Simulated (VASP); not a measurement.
MgO: single point with HSE06

MgO:

```
Mg O
1.0
     3.48412    0.00000    0.00000
    -1.74206    3.01734    0.00000
     0.00000    0.00000    4.18370
Mg O
2 2
Direct
  0.33333 0.66667 0.25000
  0.66667 0.33333 0.75000
  0.66667 0.33333 0.25000
  0.33333 0.66667 0.75000
```

```json
{"Program": "VASP 6.6.1", "Task": "single point", "Functional": "HSE06", "Potentials or basis": "VASP PAW PBE potentials, release 64 (Mg, O)", "Cutoff": "520 eV", "k mesh": "6 × 6 × 4", "Occupations": "fermi-dirac, width 0.02 eV", "Spin": "no spin polarisation"}
```

| Property | Result |
| --- | --- |
| Pressure | -0.1 GPa |
| Band gap on the k mesh | 5.02 eV |

Stress tensor (GPa, compression positive):
```
-0.11  0.00  0.00
 0.00 -0.11  0.00
 0.00  0.00 -0.23
```

Levels at points of the mesh, in eV from the valence-band top:
```tsv
k point	band 4	band 5	band 6	band 7	band 8	band 9	band 10	band 11	band 12	band 13
(0.00, 0.00, 0.00)	-1.87	-1.87	-0.85	-0.85	0.00	5.02	11.27	14.27	14.44	14.44
(0.50, 0.00, 0.00)	-2.56	-2.52	-2.08	-1.39	-0.56	8.69	10.98	11.59	14.14	14.84
(0.00, 0.00, 0.50)	-2.55	-1.38	-1.38	-1.38	-1.38	8.16	8.16	14.78	14.78	14.78
(0.50, 0.00, 0.50)	-4.13	-1.65	-1.65	-0.87	-0.87	9.02	9.02	14.09	14.09	16.16
```

It took 16 min on 1 thread of AMD EPYC 9R45 96-Core Processor (Zen 5), on a shared host, peak memory 0.26 GiB.

Caveat: the PAW data sets were made with another functional, which shifts forces and pressure a little.
